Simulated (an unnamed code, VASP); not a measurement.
**SnSO: VASP beside the unnamed code**

```
Sn O S
1.0
     3.32716    0.00000    0.00000
    -1.66358    2.88140    0.00000
     0.00000    0.00000   29.50657
Sn O S
1 1 1
Direct
  0.33333 0.66667 0.31171
  0.66667 0.33333 0.34867
  0.66667 0.33333 0.25467
```

Alike in both runs: task single point; functional PBE; k mesh 12 × 12 × 1; occupations fermi-dirac, width 0.02 eV; no spin polarisation.

|  | VASP | unnamed code |
| --- | --- | --- |
| version | VASP 6.6.1 | unnamed code |
| potentials or method | VASP PAW PBE potentials, release 64 (Sn_d, O, S) | plane waves, PAW |
| plane-wave cutoff (eV) | 520 | 420 |
| valence electrons in the cell | 26 | 26 |

VASP gave:

* rms of the force components (eV/Å): 0.212

**Question.** Estimate the unnamed code's values.

**Answer.** rms of the force components (eV/Å): 0.205.

Atom by atom the forces differ by 0.022 eV/Å (rms over components). The functional is the same, so the differences come from potentials, cutoffs and numerics.

Run times:

|  | VASP | unnamed code |
| --- | --- | --- |
| wall time | not given | 7.6 s |
| run on | 1 core | 2 threads |
| processor | AMD EPYC 7R43 (Zen 3) | Arm Neoverse V1 |
| launch command | `mpirun -np 1 vasp_std > vasp.out` | `dft run input.yaml --threads 2 --pin off --max-ram 2764MiB --backend cpu --events-out ev --progress --plain --runs-dir out` |

Each run was timed once on a shared host, so it is rough. A run may also have computed things that aren't shown. The unnamed code was a development build.
